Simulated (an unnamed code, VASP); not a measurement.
# Two plane-wave programs on Ru8N

```
Ru N
1.0
     5.39519    0.00000    0.00000
    -2.69759    4.67237    0.00000
     0.00000    0.00000   25.03831
Ru N
16 2
Direct
  0.33333 0.16667 0.15976
  0.33333 0.66667 0.15976
  0.83333 0.16667 0.15976
  0.83333 0.66667 0.15976
  0.16667 0.33333 0.24494
  0.16667 0.83333 0.24494
  0.66667 0.33333 0.24494
  0.66667 0.83333 0.24494
  0.33333 0.16667 0.32997
  0.33333 0.66667 0.32997
  0.83333 0.16667 0.32997
  0.83333 0.66667 0.32997
  0.16667 0.33333 0.41290
  0.16667 0.83333 0.41290
  0.66667 0.33333 0.41290
  0.66667 0.83333 0.41290
  0.33333 0.66667 0.53272
  0.33333 0.66667 0.57665
```

Alike in both runs: task single point; functional PBE; dispersion D3(BJ); k mesh 6 × 6 × 1; occupations gaussian, width 0.1 eV; no spin polarisation.

```csv
,VASP,unnamed code
version,VASP 6.6.1,unnamed code
potentials or method,"VASP PAW PBE potentials, release 64 (Ru_sv, N)","scalar-relativistic, plane waves, PAW"
plane-wave cutoff (eV),520,420
valence electrons in the cell,266,266
```

|  | VASP | unnamed code | unnamed code less VASP |
| --- | --- | --- | --- |
| gap on the k mesh at the Fermi level (eV) | none | none | - |
| rms of the force components (eV/Å) | 0.473 | 0.219 | -0.2542 |

Atom by atom the forces differ by 0.345 eV/Å (rms over components). A gap of «none» marks a metal or a gap that the smearing closes. One of these differences is far larger than is usual between the two programs; its cause wasn't traced.

Noted on VASP's run: the standard files for N, O and F lose accuracy on very short bonds.

How long it took:

- unnamed code: 27 s of wall time on 4 threads of an Arm Neoverse V1, started by `dft run input.yaml --threads 4 --pin off --max-ram 12288MiB --backend cpu --events-out ev --progress --plain --runs-dir out`.

Each run was timed once on a shared host, so it is rough. A time includes anything else that the run computed. The unnamed code was a development build.
